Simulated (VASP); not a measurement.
# ZnSi3N (Pm-3m) in VASP: single point with PBE

Aim: the single point of ZnSi3N with PBE.

Everything below comes from runs of VASP 6.6.1. Logs are shortened: lines on timing, memory, paths and dates and some standing lists are left out, and cuts for length are marked.

### 1 The cell of the first run

It takes space group Pm-3m (No. 221, cubic). Conventional cell: a = 3.989 Å, b = 3.989 Å, c = 3.989 Å, α = 90.00°, β = 90.00°, γ = 90.00°. Si (site symmetry 4/mmm) has 2 N at 1.99 Å within 2.6 Å. Zn (site symmetry m-3m) has 12 Si at 2.82 Å and 8 N at 3.45 Å within 3.7 Å. Within 2.6 Å of N (site symmetry m-3m) lie 6 Si at 1.99 Å.

### 2 Single point, PBE

INCAR reads:

```
  ALGO = Normal
  EDIFF = 1E-6
  ENCUT = 600
  GGA = PE
  GGA_COMPAT = F
  ISIF = 2
  ISMEAR = 1
  LASPH = T
  LCHARG = F
  LREAL = F
  LWAVE = F
  NBANDS = 22
  NELM = 120
  PREC = Accurate
  SIGMA = 0.0104
```

KPOINTS reads:

```
k-points
0
Gamma
  7 7 7
```

POSCAR reads:

```
ZnSi3N
1.0
    3.9890750000      0.0000000000      0.0000000000
    0.0000000000      3.9890750000      0.0000000000
    0.0000000000      0.0000000000      3.9890750000
Si Zn N
3 1 1
Direct
    0.0000000000      0.5000000000      0.5000000000
    0.5000000000      0.0000000000      0.5000000000
    0.5000000000      0.5000000000      0.0000000000
    0.0000000000      0.0000000000      0.0000000000
    0.5000000000      0.5000000000      0.5000000000
```

Potentials or basis: VASP PAW PBE potentials, release 64 (Si, Zn, N).

The run is started by

```console
$ cat potpaw_PBE.64/Si/POTCAR potpaw_PBE.64/Zn/POTCAR potpaw_PBE.64/N/POTCAR > POTCAR
$ mpirun -np 1 vasp_std > vasp.out
```

OUTCAR:

```text
EDIFF = 1E-6
   ENCUT = 600
   GGA = PE
   ISIF = 2
   ISMEAR = 1
   LASPH = T
   LREAL = F
   NELM = 120
   PREC = Accurate

 ion  position               nearest neighbor table
   1  0.000  0.500  0.500-   5 1.99   5 1.99   4 2.82   2 2.82   3 2.82   4 2.82   2 2.82   4 2.82
                             4 2.82   2 2.82   3 2.82   3 2.82   3 2.82   2 2.82
   2  0.500  0.000  0.500-   5 1.99   5 1.99   4 2.82   1 2.82   3 2.82   4 2.82   1 2.82   3 2.82
                             3 2.82   3 2.82   1 2.82   4 2.82   4 2.82   1 2.82
   3  0.500  0.500  0.000-   5 1.99   5 1.99   4 2.82   1 2.82   1 2.82   2 2.82   2 2.82   2 2.82
                             4 2.82   2 2.82   1 2.82   4 2.82   1 2.82   4 2.82
   4  0.000  0.000  0.000-   1 2.82   2 2.82   3 2.82   1 2.82   2 2.82   1 2.82   3 2.82   1 2.82
                             2 2.82   3 2.82   2 2.82   3 2.82
   5  0.500  0.500  0.500-   1 1.99   2 1.99   3 1.99   3 1.99   2 1.99   1 1.99

  LATTYP: Found a simple cubic cell.
 ALAT       =     3.9890750000

  Lattice vectors:

 A1 = (   3.9890750000,   0.0000000000,   0.0000000000)
 A2 = (   0.0000000000,   3.9890750000,   0.0000000000)
 A3 = (   0.0000000000,   0.0000000000,   3.9890750000)

Analysis of symmetry for initial positions (statically):
=====================================================================
 Subroutine PRICEL returns:
 Original cell was already a primitive cell.

 Routine SETGRP: Setting up the symmetry group for a
 simple cubic supercell.

 Subroutine GETGRP returns: Found 48 space group operations
 (whereof 48 operations were pure point group operations)
 out of a pool of 48 trial point group operations.

The static configuration has the point symmetry O_h .

Analysis of symmetry for dynamics (positions and initial velocities):
=====================================================================
 Subroutine PRICEL returns:
 Original cell was already a primitive cell.

 Routine SETGRP: Setting up the symmetry group for a
 simple cubic supercell.

 Subroutine GETGRP returns: Found 48 space group operations
 (whereof 48 operations were pure point group operations)
 out of a pool of 48 trial point group operations.

The dynamic configuration has the point symmetry O_h .

 Subroutine INISYM returns: Found 48 space group operations
 (whereof 48 operations are pure point group operations),
 and found     1 'primitive' translations

----------------------------------------------------------------------------------------

                                     Primitive cell

  volume of cell :      63.4770

  direct lattice vectors                    reciprocal lattice vectors
     3.989075000  0.000000000  0.000000000     0.250684683  0.000000000  0.000000000
     0.000000000  3.989075000  0.000000000     0.000000000  0.250684683  0.000000000
     0.000000000  0.000000000  3.989075000     0.000000000  0.000000000  0.250684683

  length of vectors
     3.989075000  3.989075000  3.989075000     0.250684683  0.250684683  0.250684683

  position of ions in fractional coordinates (direct lattice)
     0.000000000  0.500000000  0.500000000
     0.500000000  0.000000000  0.500000000
     0.500000000  0.500000000  0.000000000
     0.000000000  0.000000000  0.000000000
     0.500000000  0.500000000  0.500000000

  ion indices of the primitive-cell ions
   primitive index   ion index
                 1           1
                 2           2
                 3           3
                 4           4
                 5           5

----------------------------------------------------------------------------------------

 KPOINTS: k-points

Automatic generation of k-mesh.
 Grid dimensions read from file:
 generate k-points for:    7    7    7

 Generating k-lattice:

  Cartesian coordinates                     Fractional coordinates (reciprocal lattice)
     0.035812098  0.000000000  0.000000000     0.142857143  0.000000000  0.000000000
     0.000000000  0.035812098  0.000000000     0.000000000  0.142857143  0.000000000
     0.000000000  0.000000000  0.035812098     0.000000000  0.000000000  0.142857143

  Length of vectors
     0.035812098  0.035812098  0.035812098

  Shift w.r.t. Gamma in fractional coordinates (k-lattice)
     0.000000000  0.000000000  0.000000000

 Subroutine IBZKPT returns following result:
 ===========================================

 Found     20 irreducible k-points:

 Following reciprocal coordinates:
            Coordinates               Weight
  0.000000  0.000000  0.000000      1.000000
  0.142857  0.000000  0.000000      6.000000
  0.285714  0.000000  0.000000      6.000000
  0.428571  0.000000  0.000000      6.000000
  0.142857  0.142857  0.000000     12.000000
  0.285714  0.142857  0.000000     24.000000
[... 12 lines left out ...]
  0.428571  0.428571  0.285714     24.000000
  0.428571  0.428571  0.428571      8.000000
   k-points           NKPTS =     20   k-points in BZ     NKDIM =     20   number of bands    NBANDS=     22
   number of dos      NEDOS =    301   number of ions     NIONS =      5
   total plane-waves  NPLWV =  32768
   dimension x,y,z NGX =    32 NGY =   32 NGZ =   32
   dimension x,y,z NGXF=    64 NGYF=   64 NGZF=   64
   ions per type =               3   1   1
   NGX,Y,Z   is equivalent  to a cutoff of  13.34, 13.34, 13.34 a.u.
   NGXF,Y,Z  is equivalent  to a cutoff of  26.67, 26.67, 26.67 a.u.
 SYSTEM =  unknown system
   PREC   = accura    normal or accurate (medium, high low for compatibility)
   ISTART =      0    job   : 0-new  1-cont  2-samecut
   ICHARG =      2    charge: 1-file 2-atom 10-const
   ISPIN  =      1    spin polarized calculation?
   LNONCOLLINEAR =      F non collinear calculations
   LSORBIT =      F    spin-orbit coupling
   LASPH  =      T    aspherical Exc in radial PAW
   ENCUT  =  600.0 eV  44.10 Ry    6.64 a.u.   7.97  7.97  7.97*2*pi/ulx,y,z
   NELM   =    120;   NELMIN=  2; NELMDL= -5     # of ELM steps
   EDIFF  = 0.1E-05   stopping-criterion for ELM
   LREAL  =      F    real-space projection
   EDIFFG = 0.1E-04   stopping-criterion for IOM
   NSW    =      0    number of steps for IOM
   IBRION =     -1    ionic relax: 0-MD 1-quasi-New 2-CG
   NFREE  =      0    steps in history (QN), initial steepest desc. (CG)
   ISIF   =      2    stress and relaxation
   ISYM   =      2    0-nonsym 1-usesym 2-fastsym
   POTIM  = 0.5000    time-step for ionic-motion
   TEBEG  =    0.0;   TEEND  =   0.0 temperature during run
   PSTRESS=    0.0 pullay stress
   NELECT =      29.0000    total number of electrons
   NUPDOWN=      -1.0000    fix difference up-down
   EMIN   =  10.00;   EMAX   =-10.00  energy-range for DOS
   EFERMI =   0.00;   METHOD = LEGACY
   ISMEAR =     1;   SIGMA  =   0.01  broadening in eV -4-tet -1-fermi 0-gaus
   EFERMI_NEDOS =   21; number of points for ismear=-14 and -15
   IALGO  =     38    algorithm
   IMIX   =      4    mixing-type and parameters
     AMIX     =   0.40;   BMIX     =  1.00
     AMIX_MAG =   1.60;   BMIX_MAG =  1.00
  volume/ion in A,a.u.               =      12.70        85.67
  Fermi-wavevector in a.u.,A,eV,Ry     =   1.260865  2.382690 21.630281  1.589781
  Thomas-Fermi vector in A             =   2.394353
   LORBIT       =      0    0 simple, 1 ext, 2 COOP (PROOUT), +10 PAW based schemes
   GGA     = PE    functional components
   LHFCALC =     F    Hartree Fock is set to
   AEXX    =    0.0000 exact exchange contribution
   IVDW    =     0    specifies the selected vdW correction
   LEPSILON=     F    determine dielectric tensor
   LRPA    =     F    only Hartree local field effects (RPA)
 non-spin polarized calculation
 Methfessel and Paxton  Order N= 1 SIGMA  =   0.01
  energy-cutoff  :      600.00
  volume of cell :       63.48
 maximum number of plane-waves:      2146
 NGX is ok and might be reduce to    32

 number of electron      29.0000024 magnetization

 Free energy of the ion-electron system (eV)
  ---------------------------------------------------
  ext. energy  EPLUGINS =         0.00000000
  ---------------------------------------------------
  free energy    TOTEN  =       -22.14952971 eV

  energy without entropy =      -22.14943909  energy(sigma->0) =      -22.14949950

 E-fermi :   8.5243     XC(G=0): -11.5193

 val. band max:        8.5126510341   @ k =   0.4286   0.0000   0.0000
 cond. band min:       8.5286264520   @ k =   0.4286   0.1429   0.1429
 fundamental gap:      0.0159754179
 Fermi energy:         8.5242945520

 k-point     1 :       0.0000    0.0000    0.0000
  band No.  band energies     occupation
      1     -10.0509      2.00000
      2      -0.6842      2.00000
      3       0.2650      2.00000
      4       0.2650      2.00000
      5       0.2650      2.00000
      6       0.8764      2.00000
[... 14 lines left out ...]
     21      13.4347      0.00000
     22      13.4347      0.00000

 k-point     2 :       0.1429    0.0000    0.0000
  band No.  band energies     occupation
      1      -9.9844      2.00000
      2      -1.4083      2.00000
      3       0.2839      2.00000
      4       0.2839      2.00000
      5       0.4054      2.00000
      6       0.9080      2.00000
[... 14 lines left out ...]
     21      14.7043      0.00000
     22      14.7043      0.00000

 k-point     3 :       0.2857    0.0000    0.0000
  band No.  band energies     occupation
      1      -9.8241      2.00000
      2      -2.4568      2.00000
      3       0.3192      2.00000
      4       0.3192      2.00000
      5       0.7648      2.00000
      6       0.9794      2.00000
[... 14 lines left out ...]
     21      15.3018      0.00000
     22      16.2850      0.00000
[... 376 lines left out ...]
 k-point    19 :       0.4286    0.4286    0.2857
  band No.  band energies     occupation
      1      -9.1912      2.00000
      2      -1.9878      2.00000
      3      -1.9081      2.00000
      4      -1.1178      2.00000
      5       1.1017      2.00000
      6       1.1970      2.00000
[... 14 lines left out ...]
     21      15.5902      0.00000
     22      15.6142      0.00000

 k-point    20 :       0.4286    0.4286    0.4286
  band No.  band energies     occupation
      1      -9.0832      2.00000
      2      -1.7883      2.00000
      3      -1.7200      2.00000
      4      -1.7200      2.00000
      5       1.2757      2.00000
      6       1.2757      2.00000
[... 14 lines left out ...]
     21      15.7705      0.00000
     22      15.7705      0.00000

------------------------ aborting loop because EDIFF is reached ----------------------------------------

  FORCE on cell =-STRESS in cart. coord.  units (eV):
  Direction    XX          YY          ZZ          XY          YZ          ZX
  --------------------------------------------------------------------------------------
  -------------------------------------------------------------------------------------
  Total        2.8757636      2.8757636      2.8757636     -0.0000000     -0.0000000      0.0000000
  in kB       72.5850454     72.5850454     72.5850454     -0.0000000     -0.0000000      0.0000000
  external PRESSURE =      72.5850454 kB  Pullay stress =       0.0000000 kB

 VOLUME and BASIS-vectors are now :
 -----------------------------------------------------------------------------
  energy-cutoff  :      600.00
  volume of cell :       63.48
      direct lattice vectors                 reciprocal lattice vectors
     3.989075000  0.000000000  0.000000000     0.250684683  0.000000000  0.000000000
     0.000000000  3.989075000  0.000000000     0.000000000  0.250684683  0.000000000
     0.000000000  0.000000000  3.989075000     0.000000000  0.000000000  0.250684683

 POSITION                                       TOTAL-FORCE (eV/Angst)
 -----------------------------------------------------------------------------------
      0.00000      1.99454      1.99454         0.000000      0.000000      0.000000
      1.99454      0.00000      1.99454         0.000000      0.000000      0.000000
      1.99454      1.99454      0.00000         0.000000      0.000000      0.000000
      0.00000      0.00000      0.00000         0.000000      0.000000      0.000000
      1.99454      1.99454      1.99454         0.000000      0.000000      0.000000
 -----------------------------------------------------------------------------------
    total drift:                                0.000000      0.000000     -0.000000

  FREE ENERGIE OF THE ION-ELECTRON SYSTEM (eV)
  ---------------------------------------------------
  free  energy   TOTEN  =       -22.1495297054 eV

  energy  without entropy=      -22.1494390878  energy(sigma->0) =      -22.14949950
```

It took 17 s on 1 thread of Intel Xeon (Emerald Rapids), shared host; peak memory 0.19 GiB.

What came out:

```yaml
Free_energy: -22.1495 eV
Pressure: 7.3 GPa
Band_gap_on_the_k_mesh: zero (an odd number of electrons rules out a gap without spin polarisation)
```

Caveat: the cell stands under pressure; an odd number of electrons without spin polarisation forces a metal; a magnetic or distorted state may lie lower.
